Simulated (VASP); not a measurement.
Wanted: the native input for a VASP 6.6.1 run.

```
Task                   : single point
Functional             : LDA
Potentials or basis    : VASP PAW LDA potentials, release 64 (Au)
Cutoff                 : 400 eV
k mesh                 : 16 × 16 × 1
Occupations            : gaussian, width 0.05 eV
Spin                   : no spin polarisation
Dipole correction      : yes
Further INCAR settings : ALGO = Normal; EDIFF = 1e-06; NBANDS = 48; NELMDL = -8
```

The structure of Au lies in POSCAR:

```
Au
1.0
    2.8835814537      0.0000000000      0.0000000000
   -1.4417907268      2.4972547928      0.0000000000
    0.0000000000      0.0000000000     52.0532127667
Au
7
Direct
    0.0000000000      0.0000000000      0.1660148577
    0.3333333333      0.6666666667      0.2141977306
    0.6666666667      0.3333333333      0.2613819815
    0.0000000000      0.0000000000      0.3085938857
    0.3333333333      0.6666666667      0.3558057900
    0.6666666667      0.3333333333      0.4029900409
    0.0000000000      0.0000000000      0.4511729138
```

One way to write it, as run:

INCAR

```
PREC = Accurate ; ENCUT = 400
EDIFF = 1E-6 ; ISMEAR = 0
SIGMA = 0.05 ; LREAL = False
LASPH = True ; NELM = 120
ALGO = Normal ; ISIF = 2
LWAVE = False ; LCHARG = True
LDIPOL = True ; IDIPOL = 3
DIPOL = 0.5 0.5 0.309 ; LELF = True
LVHAR = True ; LVACPOTAV = True
NBANDS = 48 ; GGA_COMPAT = False
NELMDL = -8
```

KPOINTS

```
Automatic mesh
0
Gamma
  16 16 1
```

Potentials or basis: VASP PAW LDA potentials, release 64 (Au).

Command:

```sh
$ cat potpaw_LDA.64/Au/POTCAR > POTCAR
$ mpirun -np 1 vasp_std > vasp.out
```

Results of the run:

The largest force is 0.497 eV/Å and the band gap on the k mesh is zero (an odd number of electrons rules out a gap without spin polarisation).

Caveat: spin-orbit coupling is left out, which moves the levels of the heavy elements.

It took 13 min on 1 thread of Oxide Virtual Turin-like Processor, on a shared host, peak memory 0.4 GiB.
